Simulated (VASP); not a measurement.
# Ti2BN (P4/mmm) in VASP: single point with PBE

Aim: the single point of Ti2BN with PBE.

Program: VASP 6.6.1. These are calculated values, not measurements. Logs are shortened: lines on timing, memory, paths and dates and some standing lists are left out, and cuts for length are marked.

## 1. The cell of the first run

Symmetry: P4/mmm, No. 123, tetragonal system. The conventional cell has a = 3.979 Å, b = 3.979 Å, c = 2.573 Å, α = 90.00°, β = 90.00°, γ = 90.00°. Ti (site symmetry mmm) has 4 B at 2.37 Å and 4 N at 2.37 Å and 6 Ti at 2.57 to 2.81 Å within 3.1 Å. B (site symmetry 4/mmm) has 8 Ti at 2.37 Å and 2 B at 2.57 Å and 4 N at 2.81 Å within 3.1 Å. Within 3.1 Å of N (site symmetry 4/mmm) lie 8 Ti at 2.37 Å and 2 N at 2.57 Å and 4 B at 2.81 Å.

The cell was generated, and may not be a known phase.

## 2. Single point, PBE, collinear spin

File INCAR:

```
SYSTEM = Ti2BN
PREC = Accurate
ENCUT = 600
EDIFF = 1E-6
ISMEAR = 0
SIGMA = 0.15
LREAL = .FALSE.
LASPH = .TRUE.
NELM = 200
ALGO = Normal
ISIF = 2
LWAVE = .FALSE.
LCHARG = .TRUE.
ISPIN = 2
MAGMOM = 1 1 0 0
LORBIT = 11
LMAXMIX = 4
GGA = PE
LELF = .TRUE.
LVHAR = .TRUE.
NBANDS = 28
GGA_COMPAT = .FALSE.
```

File KPOINTS:

```
regular mesh
0
G
  3 3 4
  0 0 0
```

File POSCAR:

```
Ti2BN
1.0
    3.9793394531      0.0000000000      0.0000000000
    0.0000000000      3.9793394531      0.0000000000
    0.0000000000      0.0000000000      2.5729081730
Ti B N
2 1 1
Direct
    0.5000000000      0.0000000000      0.5000000000
    0.0000000000      0.5000000000      0.5000000000
    0.5000000000      0.5000000000      0.0000000000
    0.0000000000      0.0000000000      0.0000000000
```

Potentials or basis: VASP PAW PBE potentials, release 64 (Ti_sv, B, N).

Started as:

```sh
> cat potpaw_PBE.64/Ti_sv/POTCAR potpaw_PBE.64/B/POTCAR potpaw_PBE.64/N/POTCAR > POTCAR
> mpirun -np 1 vasp_std > vasp.out
```

OUTCAR:

```text
SYSTEM = Ti2BN
   PREC = Accurate
   ENCUT = 600
   EDIFF = 1E-6
   ISMEAR = 0
   LREAL = .FALSE.
   LASPH = .TRUE.
   NELM = 200
   ISIF = 2
   ISPIN = 2
   LORBIT = 11
   GGA = PE

 ion  position               nearest neighbor table
   1  0.500  0.000  0.500-   3 2.37   3 2.37   3 2.37   3 2.37   2 2.81   2 2.81   2 2.81   2 2.81

   2  0.000  0.500  0.500-   3 2.37   3 2.37   3 2.37   3 2.37   1 2.81   1 2.81   1 2.81   1 2.81

   3  0.500  0.500  0.000-   1 2.37   2 2.37   1 2.37   2 2.37   1 2.37   1 2.37   2 2.37   2 2.37

   4  0.000  0.000  0.000-

  LATTYP: Found a simple tetragonal cell.
 ALAT       =     3.9793394531
 C/A-ratio  =     0.6465666484

  Lattice vectors:

 A1 = (   3.9793394531,   0.0000000000,   0.0000000000)
 A2 = (   0.0000000000,   3.9793394531,   0.0000000000)
 A3 = (   0.0000000000,   0.0000000000,   2.5729081730)

Analysis of symmetry for initial positions (statically):
=====================================================================
 Subroutine PRICEL returns:
 Original cell was already a primitive cell.

 Routine SETGRP: Setting up the symmetry group for a
 simple tetragonal supercell.

 Subroutine GETGRP returns: Found 16 space group operations
 (whereof 16 operations were pure point group operations)
 out of a pool of 16 trial point group operations.

The static configuration has the point symmetry D_4h.

Analysis of symmetry for dynamics (positions and initial velocities):
=====================================================================
 Subroutine PRICEL returns:
 Original cell was already a primitive cell.

 Routine SETGRP: Setting up the symmetry group for a
 simple tetragonal supercell.

 Subroutine GETGRP returns: Found 16 space group operations
 (whereof 16 operations were pure point group operations)
 out of a pool of 16 trial point group operations.

The dynamic configuration has the point symmetry D_4h.

Analysis of structural, dynamic, and magnetic symmetry:
=====================================================================
 Subroutine PRICEL returns:
 Original cell was already a primitive cell.

 Routine SETGRP: Setting up the symmetry group for a
 simple tetragonal supercell.

 Subroutine GETGRP returns: Found 16 space group operations
 (whereof 16 operations were pure point group operations)
 out of a pool of 16 trial point group operations.

The overall configuration has the point symmetry D_4h.

 Subroutine INISYM returns: Found 16 space group operations
 (whereof 16 operations are pure point group operations),
[... 112 lines left out ...]
   IVDW    =     0    specifies the selected vdW correction
   LEPSILON=     F    determine dielectric tensor
   LRPA    =     F    only Hartree local field effects (RPA)
 spin polarized calculation
 Gauss-broadening in eV      SIGMA  =   0.15
  energy-cutoff  :      600.00
  volume of cell :       40.74
 maximum number of plane-waves:      1372
 NGX is ok and might be reduce to    32

 number of electron      31.9999991 magnetization       0.0000121

 number of electron      31.9999991 magnetization      -0.0000228

 Free energy of the ion-electron system (eV)
  ---------------------------------------------------
  ext. energy  EPLUGINS =         0.00000000
  ---------------------------------------------------
  free energy    TOTEN  =       -31.41729002 eV

  energy without entropy =      -31.37045646  energy(sigma->0) =      -31.39387324

 E-fermi :   9.7998     XC(G=0): -12.6825

 val. band max:        9.7635870016   @ k =   0.3333   0.0000   0.5000
 cond. band min:       9.8914865413   @ k =   0.3333   0.3333   0.2500
 fundamental gap:      0.1278995396
 Fermi energy:         9.7997706632

 spin component 1

 k-point     1 :       0.0000    0.0000    0.0000
  band No.  band energies     occupation
      1     -47.1516      1.00000
      2     -47.0239      1.00000
      3     -23.6241      1.00000
      4     -23.6241      1.00000
      5     -23.1559      1.00000
      6     -23.1559      1.00000
[... 268 lines left out ...]
     27      20.1231      0.00000
     28      20.6026      0.00000
 Fermi energy:         9.7997706632

 spin component 2

 k-point     1 :       0.0000    0.0000    0.0000
  band No.  band energies     occupation
      1     -47.1516      1.00000
      2     -47.0239      1.00000
      3     -23.6241      1.00000
      4     -23.6241      1.00000
      5     -23.1559      1.00000
      6     -23.1559      1.00000
[... 268 lines left out ...]
     27      20.1231      0.00000
     28      20.6026      0.00000

------------------------ aborting loop because EDIFF is reached ----------------------------------------

  FORCE on cell =-STRESS in cart. coord.  units (eV):
  Direction    XX          YY          ZZ          XY          YZ          ZX
  --------------------------------------------------------------------------------------
  -------------------------------------------------------------------------------------
  Total       -0.0559134     -0.0559134      0.0222055      0.0000000      0.0000000     -0.0000000
  in kB       -2.1987715     -2.1987715      0.8732236      0.0000000      0.0000000     -0.0000000
  external PRESSURE =      -1.1747731 kB  Pullay stress =       0.0000000 kB

 VOLUME and BASIS-vectors are now :
 -----------------------------------------------------------------------------
  energy-cutoff  :      600.00
  volume of cell :       40.74
      direct lattice vectors                 reciprocal lattice vectors
     3.979339453  0.000000000  0.000000000     0.251297988  0.000000000  0.000000000
     0.000000000  3.979339453  0.000000000     0.000000000  0.251297988  0.000000000
     0.000000000  0.000000000  2.572908173     0.000000000  0.000000000  0.388665251

 POSITION                                       TOTAL-FORCE (eV/Angst)
 -----------------------------------------------------------------------------------
      1.98967      0.00000      1.28645         0.000000      0.000000      0.000000
      0.00000      1.98967      1.28645         0.000000      0.000000      0.000000
      1.98967      1.98967      0.00000         0.000000      0.000000      0.000000
      0.00000      0.00000      0.00000         0.000000      0.000000      0.000000
 -----------------------------------------------------------------------------------
    total drift:                                0.000000      0.000000     -0.000000

  FREE ENERGIE OF THE ION-ELECTRON SYSTEM (eV)
  ---------------------------------------------------
  free  energy   TOTEN  =       -31.4172900152 eV

  energy  without entropy=      -31.3704564649  energy(sigma->0) =      -31.39387324

 total charge

# of ion       s       p       d       tot
------------------------------------------
    1        2.202   6.160   2.016  10.378
    2        2.202   6.160   2.016  10.378
    3        0.743   1.075   0.000   1.818
    4        1.261   2.333   0.000   3.593
--------------------------------------------------
tot          6.407  15.728   4.032  26.168

 magnetization (x)

# of ion       s       p       d       tot
------------------------------------------
    1       -0.000  -0.000  -0.000  -0.000
    2       -0.000  -0.000  -0.000  -0.000
    3       -0.000   0.000   0.000   0.000
    4        0.000   0.000   0.000   0.000
--------------------------------------------------
tot         -0.000   0.000  -0.000  -0.000
```

OSZICAR:

```text
N       E                     dE             d eps       ncg     rms          rms(c)
DAV:   1     0.378193526635E+03    0.37819E+03   -0.16677E+04  1008   0.155E+03
DAV:   2     0.609816010154E+01   -0.37210E+03   -0.34968E+03  1024   0.445E+02
DAV:   3    -0.372290268328E+02   -0.43327E+02   -0.40679E+02  1372   0.132E+02
DAV:   4    -0.407417028571E+02   -0.35127E+01   -0.34545E+01  1460   0.332E+01
DAV:   5    -0.408327634697E+02   -0.91061E-01   -0.91031E-01  1304   0.503E+00    0.233E+01
DAV:   6    -0.347454222087E+02    0.60873E+01   -0.30343E+01  1264   0.570E+01    0.158E+01
DAV:   7    -0.317342977297E+02    0.30111E+01   -0.98299E+00  1216   0.317E+01    0.684E+00
DAV:   8    -0.314886607465E+02    0.24564E+00   -0.93280E-01  1204   0.641E+00    0.425E+00
DAV:   9    -0.315046048359E+02   -0.15944E-01   -0.57271E-01  1504   0.655E+00    0.285E+00
DAV:  10    -0.314305246626E+02    0.74080E-01   -0.12061E-01  1240   0.254E+00    0.120E+00
DAV:  11    -0.314191574311E+02    0.11367E-01   -0.16223E-02  1336   0.108E+00    0.551E-01
DAV:  12    -0.314185612455E+02    0.59619E-03   -0.21562E-03  1228   0.361E-01    0.376E-01
DAV:  13    -0.314172907376E+02    0.12705E-02   -0.32052E-03  1380   0.499E-01    0.606E-02
DAV:  14    -0.314173007725E+02   -0.10035E-04   -0.27344E-04  1160   0.103E-01    0.338E-02
DAV:  15    -0.314172914710E+02    0.93015E-05   -0.11549E-05  1064   0.204E-02    0.162E-02
DAV:  16    -0.314172899537E+02    0.15173E-05   -0.77751E-06  1192   0.170E-02    0.369E-03
DAV:  17    -0.314172900152E+02   -0.61527E-07   -0.98236E-07   724   0.738E-03
   1 F= -.31417290E+02 E0= -.31393873E+02  d E =-.468336E-01  mag=    -0.0000
```

Run time: 32 s. Hardware: 1 thread of Intel Xeon (Emerald Rapids), shared host; peak memory 0.19 GiB.

What came out:

| Property | Result |
| --- | --- |
| Free energy | -31.4173 eV |
| Pressure | -0.1 GPa |
| Band gap on the k mesh | zero (filled and empty bands overlap) |
| Net moment | 0.00 μB per cell |
| Valence electrons inside the program's atomic spheres | Ti 10.38; B 1.82; N 3.59 |

Levels at points of the mesh, in eV from the Fermi level:
Spin up:
```
           k point  band 14  band 15  band 16  band 17  band 18  band 19
(0.00, 0.00, 0.00)    -1.74    -1.18     0.49     1.14     1.14     2.19
(0.00, 0.00, 0.50)    -3.75    -1.42    -1.42    -0.52     3.01     3.99
```
Spin down:
```tsv
k point	band 14	band 15	band 16	band 17	band 18	band 19
(0.00, 0.00, 0.00)	-1.74	-1.18	0.49	1.14	1.14	2.19
(0.00, 0.00, 0.50)	-3.75	-1.42	-1.42	-0.52	3.01	3.99
```

Caveat: the k points lie up to 0.61 Å⁻¹ apart, too coarse for converged energies and pressures of a metal.

The gap in the log of VASP goes by the Fermi energy; the results here count the filled bands.